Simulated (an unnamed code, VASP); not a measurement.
**LiNbO3: VASP beside the unnamed code**

The input INCAR:

```
SYSTEM = LiNbO3
ALGO = Normal
EDIFF = 1E-6
ENCUT = 520
GGA = PE
ISIF = 2
ISMEAR = 0
LASPH = .True.
LCHARG = .False.
LREAL = .False.
LWAVE = .False.
NBANDS = 45
NELM = 60
PREC = Accurate
SIGMA = 0.05
```

File KPOINTS:

```
k-points
0
Gamma
  6 6 6
  0 0 0
```

The input POSCAR:

```
LiNbO3
1.0
    2.5948427099      1.4981331371      4.6721811297
   -2.5948427099      1.4981331371      4.6721811297
    0.0000000000     -2.9962662741      4.6721811297
Li Nb O
2 2 6
Direct
    0.2729093746      0.2206320908      0.3289909233
    0.7816289705      0.7816289705      0.7816289705
    0.0004207091      0.0004207091      0.0004207091
    0.5004207091      0.5004207091      0.5004207091
    0.1105883052      0.3579662670      0.7210657481
    0.7210657481      0.1105883052      0.3579662670
    0.3579662670      0.7210657481      0.1105883052
    0.2210657481      0.8579662670      0.6105883052
    0.8579662670      0.6105883052      0.2210657481
    0.6105883052      0.2210657481      0.8579662670
```

Input for the unnamed code:

```yaml
crystal:
  lattice:
    - [2.5948427099, 1.4981331371, 4.6721811297]
    - [-2.5948427099, 1.4981331371, 4.6721811297]
    - [0.0, -2.9962662741, 4.6721811297]
  atoms:
    - { symbol: Li, position: [0.2729093746, 0.2206320908, 0.3289909233] }
    - { symbol: Li, position: [0.7816289705, 0.7816289705, 0.7816289705] }
    - { symbol: Nb, position: [0.0004207091, 0.0004207091, 0.0004207091] }
    - { symbol: Nb, position: [0.5004207091, 0.5004207091, 0.5004207091] }
    - { symbol: O, position: [0.1105883052, 0.357966267, 0.7210657481] }
    - { symbol: O, position: [0.7210657481, 0.1105883052, 0.357966267] }
    - { symbol: O, position: [0.357966267, 0.7210657481, 0.1105883052] }
    - { symbol: O, position: [0.2210657481, 0.857966267, 0.6105883052] }
    - { symbol: O, position: [0.857966267, 0.6105883052, 0.2210657481] }
    - { symbol: O, position: [0.6105883052, 0.2210657481, 0.857966267] }
basis:
  ecutwfc: 420
kpoints:
  mp_grid: { grid: [6, 6, 6] }
hamiltonian:
  xc: pbe
scf:
  occupations: { method: gaussian, width: 0.05 }
output:
  forces: true
  stress: true
  eigenvalues: true
```

Alike in both runs: task single point; functional PBE; k mesh 6 × 6 × 6; occupations gaussian, width 0.05 eV; no spin polarisation.

|  | VASP | unnamed code |
| --- | --- | --- |
| version | VASP 6.6.1 | unnamed code |
| potentials or method | VASP PAW PBE potentials, release 64 (Li_sv, Nb_sv, O), cutoff 520 eV | scalar-relativistic, plane waves, PAW |
| valence electrons in the cell | 68 | 68 |

```tsv
	VASP	unnamed code	unnamed code less VASP
gap on the k mesh at the Fermi level (eV)	3.51	3.52	+0.013
least direct gap on the mesh (eV)	3.54	3.55	+0.012
rms of the force components (eV/Å)	0.310	0.301	-0.0092
```

Atom by atom the forces differ by 0.014 eV/Å (rms over components). With one functional, cell and mesh, what is left measures potentials, basis and numerics.

Noted on VASP's run: the cutoff is under 1.25 times that of the potentials, so the pressure is a little rough.

Time and hardware:

- unnamed code: 47 s of wall time on 2 threads of an Intel Xeon at 2.5 GHz (Skylake/Cascade Lake), started by `dft run input.yaml --threads 2 --pin off --max-ram 5120MiB --backend cpu --events-out ev --progress --plain --runs-dir out`.

Each time is that of a single run on a host shared with other jobs, which can slow it. A run may also have computed things that aren't shown. The unnamed code was a development build.
